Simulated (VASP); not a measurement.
# Ta2PtS4 in VASP: a series of runs, part 2 of 2

VASP 6.6.1. The steps go on from the part before.

### 4 Relaxation of cell and atoms, PBE

INCAR

```
SYSTEM = Ta2PtS4
PREC = Accurate
ENCUT = 600
EDIFF = 1E-6
ISMEAR = 0
SIGMA = 0.1
LREAL = .FALSE.
LASPH = .TRUE.
NELM = 60
ALGO = Normal
ISIF = 3
LWAVE = .FALSE.
LCHARG = .FALSE.
GGA = PE
IBRION = 2
NSW = 90
EDIFFG = -0.04
```

KPOINTS

```
Automatic mesh
0
G
  2 2 6
  0 0 0
```

POSCAR

```
Ta2PtS4
1.0
    8.1280265751      0.0000000000      0.0000000000
    0.0000000000      8.1280265751      0.0000000000
    0.0000000000      0.0000000000      3.3025454828
Ta Pt S
2 1 4
Direct
    0.5000000000      0.0000000000      0.0000000000
    0.0000000000      0.5000000000      0.0000000000
    0.5000000000      0.5000000000      0.5000000000
    0.7888008944      0.5000000000      0.5000000000
    0.2111991056      0.5000000000      0.5000000000
    0.5000000000      0.7888008944      0.5000000000
    0.5000000000      0.2111991056      0.5000000000
```

Potentials or basis: VASP PAW PBE potentials, release 64 (Ta_pv, Pt, S).

The run is started by

```sh
$ cat potpaw_PBE.64/Ta_pv/POTCAR potpaw_PBE.64/Pt/POTCAR potpaw_PBE.64/S/POTCAR > POTCAR
$ mpirun -np 1 vasp_std > vasp.out
```

OUTCAR:

```text
SYSTEM = Ta2PtS4
   PREC = Accurate
   ENCUT = 600
   EDIFF = 1E-6
   ISMEAR = 0
   LREAL = .FALSE.
   LASPH = .TRUE.
   NELM = 60
   ISIF = 3
   GGA = PE
   IBRION = 2
   NSW = 90
   EDIFFG = -0.04

 ion  position               nearest neighbor table
   1  0.500  0.000  0.000-   6 2.38   7 2.38   6 2.38   7 2.38
   2  0.000  0.500  0.000-   4 2.38   5 2.38   4 2.38   5 2.38
   3  0.500  0.500  0.500-   4 2.35   5 2.35   6 2.35   7 2.35
   4  0.789  0.500  0.500-   3 2.35   2 2.38   2 2.38
   5  0.211  0.500  0.500-   3 2.35   2 2.38   2 2.38
   6  0.500  0.789  0.500-   3 2.35   1 2.38   1 2.38
   7  0.500  0.211  0.500-   3 2.35   1 2.38   1 2.38

  LATTYP: Found a simple tetragonal cell.
 ALAT       =     8.1280265751
 C/A-ratio  =     0.4063157831

  Lattice vectors:

 A1 = (   8.1280265751,   0.0000000000,   0.0000000000)
 A2 = (   0.0000000000,   8.1280265751,   0.0000000000)
 A3 = (   0.0000000000,   0.0000000000,   3.3025454828)

Analysis of symmetry for initial positions (statically):
=====================================================================
 Subroutine PRICEL returns:
 Original cell was already a primitive cell.

 Routine SETGRP: Setting up the symmetry group for a
 simple tetragonal supercell.

 Subroutine GETGRP returns: Found 16 space group operations
 (whereof 16 operations were pure point group operations)
 out of a pool of 16 trial point group operations.

The static configuration has the point symmetry D_4h.

Analysis of symmetry for dynamics (positions and initial velocities):
=====================================================================
 Subroutine PRICEL returns:
 Original cell was already a primitive cell.

 Routine SETGRP: Setting up the symmetry group for a
 simple tetragonal supercell.

 Subroutine GETGRP returns: Found 16 space group operations
 (whereof 16 operations were pure point group operations)
 out of a pool of 16 trial point group operations.

[... 105 lines left out ...]
   POTIM  = 0.5000    time-step for ionic-motion
   TEBEG  =    0.0;   TEEND  =   0.0 temperature during run
   PSTRESS=    0.0 pullay stress
   NELECT =      56.0000    total number of electrons
   NUPDOWN=      -1.0000    fix difference up-down
   EMIN   =  10.00;   EMAX   =-10.00  energy-range for DOS
   EFERMI =   0.00;   METHOD = LEGACY
   ISMEAR =     0;   SIGMA  =   0.10  broadening in eV -4-tet -1-fermi 0-gaus
   EFERMI_NEDOS =   21; number of points for ismear=-14 and -15
   IALGO  =     38    algorithm
   IMIX   =      4    mixing-type and parameters
     AMIX     =   0.40;   BMIX     =  1.00
     AMIX_MAG =   1.60;   BMIX_MAG =  1.00
  volume/ion in A,a.u.               =      31.17       210.34
  Fermi-wavevector in a.u.,A,eV,Ry     =   1.040394  1.966060 14.727213  1.082420
  Thomas-Fermi vector in A             =   2.174968
   LORBIT       =      0    0 simple, 1 ext, 2 COOP (PROOUT), +10 PAW based schemes
   GGA     = PE    functional components
   LHFCALC =     F    Hartree Fock is set to
   AEXX    =    0.0000 exact exchange contribution
   IVDW    =     0    specifies the selected vdW correction
   LEPSILON=     F    determine dielectric tensor
   LRPA    =     F    only Hartree local field effects (RPA)
 conjugate gradient relaxation of ions
 non-spin polarized calculation
 Gauss-broadening in eV      SIGMA  =   0.10
  energy-cutoff  :      600.00
  volume of cell :      218.18
 maximum number of plane-waves:      7326
 NGX is ok and might be reduce to    70

--------------------------------------- Ionic step        1  -------------------------------------------

 number of electron      56.0000001 magnetization

 Free energy of the ion-electron system (eV)
  ---------------------------------------------------
  ext. energy  EPLUGINS =         0.00000000
  ---------------------------------------------------
  free energy    TOTEN  =       -47.13628675 eV

  energy without entropy =      -47.10327055  energy(sigma->0) =      -47.11977865

------------------------ aborting loop because EDIFF is reached ----------------------------------------

  FORCE on cell =-STRESS in cart. coord.  units (eV):
  Direction    XX          YY          ZZ          XY          YZ          ZX
  --------------------------------------------------------------------------------------
  -------------------------------------------------------------------------------------
  Total        0.2724891      0.2724891     -1.2567231      0.0000000     -0.0000000      0.0000000
  in kB        2.0009701      2.0009701     -9.2285003      0.0000000     -0.0000000      0.0000000
  external PRESSURE =      -1.7421867 kB  Pullay stress =       0.0000000 kB
[... 110 lines left out ...]
--------------------------------------- Ionic step        4  -------------------------------------------

 number of electron      56.0000005 magnetization

 Free energy of the ion-electron system (eV)
  ---------------------------------------------------
  ext. energy  EPLUGINS =         0.00000000
  ---------------------------------------------------
  free energy    TOTEN  =       -47.14271007 eV

  energy without entropy =      -47.11150407  energy(sigma->0) =      -47.12710707

 E-fermi :   2.0115     XC(G=0):  -7.7980

 val. band max:        1.9980812445   @ k =   0.0000   0.0000   0.3333
 cond. band min:       2.0403883256   @ k =   0.5000   0.0000   0.5000
 fundamental gap:      0.0423070812
 Fermi energy:         2.0115328103

 k-point     1 :       0.0000    0.0000    0.0000
  band No.  band energies     occupation
      1     -33.4662      2.00000
      2     -33.4662      2.00000
      3     -33.3618      2.00000
      4     -33.3618      2.00000
      5     -33.3610      2.00000
      6     -33.3610      2.00000
[... 455 lines left out ...]
  FREE ENERGIE OF THE ION-ELECTRON SYSTEM (eV)
  ---------------------------------------------------
  free  energy   TOTEN  =       -47.1427100689 eV

  energy  without entropy=      -47.1115040698  energy(sigma->0) =      -47.12710707

 reached required accuracy - stopping structural energy minimisation
```

Wall time 6.7 min (1 thread of Intel Xeon 8259CL, shared host); peak memory 0.46 GiB.

What came out:

```
Free energy                           : -47.1427 eV
Relaxed volume                        : 31.21 Å³/atom
Relaxed cell                          : a = 8.166 Å, b = 8.166 Å, c = 3.277 Å, α = 90.00°, β = 90.00°, γ = 90.00°
Space group after relaxing (to 0.1 Å) : P4/mmm (No. 123)
Energy gained by relaxing             : 0.9 meV/atom
Ionic steps                           : 4
Pressure after relaxing               : -0.1 GPa
Largest force after relaxing          : 0.032 eV/Å
Band gap on the k mesh                : zero (bands 28 and 29 overlap by 0.97 eV)
```

Forces on the atoms (eV/Å):
```
Ta   0.000  0.000  0.000
Ta   0.000  0.000  0.000
Pt   0.000  0.000  0.000
S   -0.032  0.000  0.000
S    0.032  0.000  0.000
S    0.000 -0.032  0.000
S    0.000  0.032  0.000
```

The path:
| step | energy change (eV) | largest force (eV/Å) | pressure (GPa) | volume (Å³) |
| --- | --- | --- | --- | --- |
| 1 | 0.0000 | 0.1098 | -0.17 | 218.18 |
| 2 | -0.0036 | 0.1643 | 0.45 | 217.11 |
| 3 | -0.0048 | 0.0736 | 0.23 | 217.47 |
| 4 | -0.0064 | 0.0322 | -0.09 | 218.49 |

Final structure:
```cif
data_structure
_symmetry_space_group_name_H-M 'P 1'
_symmetry_Int_Tables_number 1
_cell_length_a 8.1658
_cell_length_b 8.1658
_cell_length_c 3.2766
_cell_angle_alpha 90.000
_cell_angle_beta 90.000
_cell_angle_gamma 90.000
_cell_volume 218.49
loop_
_atom_site_label
_atom_site_type_symbol
_atom_site_fract_x
_atom_site_fract_y
_atom_site_fract_z
_atom_site_occupancy
Ta1 Ta 0.50000 0.00000 0.00000 1
Ta2 Ta 0.00000 0.50000 0.00000 1
Pt1 Pt 0.50000 0.50000 0.50000 1
S1 S 0.78900 0.50000 0.50000 1
S2 S 0.21100 0.50000 0.50000 1
S3 S 0.50000 0.78900 0.50000 1
S4 S 0.50000 0.21100 0.50000 1
```

Levels at points of the mesh, in eV from the Fermi level:
```csv
k point,band 24,band 25,band 26,band 27,band 28,band 29,band 30,band 31,band 32,band 33
"(0.00, 0.00, 0.00)",-2.05,-2.05,-1.85,-1.52,-1.15,-0.77,-0.21,1.29,1.29,1.78
"(0.50, 0.00, 0.00)",-2.19,-2.05,-1.34,-0.77,-0.47,-0.45,-0.44,1.29,1.29,1.73
"(0.50, 0.50, 0.00)",-2.14,-0.79,-0.79,-0.44,-0.44,-0.44,-0.44,1.28,1.30,1.72
"(0.00, 0.00, 0.50)",-1.44,-1.22,-0.32,-0.12,0.21,0.31,0.56,0.67,1.15,1.15
"(0.50, 0.00, 0.50)",-1.96,-1.31,-0.36,0.03,0.07,0.42,0.44,0.51,1.14,1.66
"(0.50, 0.50, 0.50)",-2.13,-2.13,-0.39,0.04,0.04,0.35,0.47,0.47,1.41,1.91
```

Caveat: the k points lie up to 0.38 Å⁻¹ apart in the final cell, too coarse for converged energies and pressures of a metal; spin-orbit coupling is left out, which moves the levels of the heavy elements.

### 5 The runs side by side

```tsv
task	cell	k mesh	cutoff (eV)	gap on the mesh (eV)	pressure (GPa)	largest force (eV/Å)
single point	a = 8.128, b = 8.128, c = 3.303 Å, 7 atoms, atomic positions A	4 × 4 × 4	520	none	0.0	0.02
single point	a = 8.165, b = 8.165, c = 3.275 Å, 7 atoms, atomic positions B	2 × 2 × 6	520	none	0.0	0.05
relaxation of cell and atoms	relaxed from a = 8.128, b = 8.128, c = 3.303 Å, 7 atoms, atomic positions C	2 × 2 × 6	600	none	-0.1	0.03
```

Alike in all rows: level PBE; potentials or basis VASP PAW PBE potentials, release 64 (Ta_pv, Pt, S); no spin polarisation; smearing gaussian 0.1 eV.

Caveats: all runs use coarse meshes; spin-orbit coupling is left out, which moves the levels of the heavy elements.

Total energies depend on the potentials used, so only differences within one code and one set of settings carry meaning.

The gap in the log of VASP goes by the Fermi energy; the results here count the filled bands.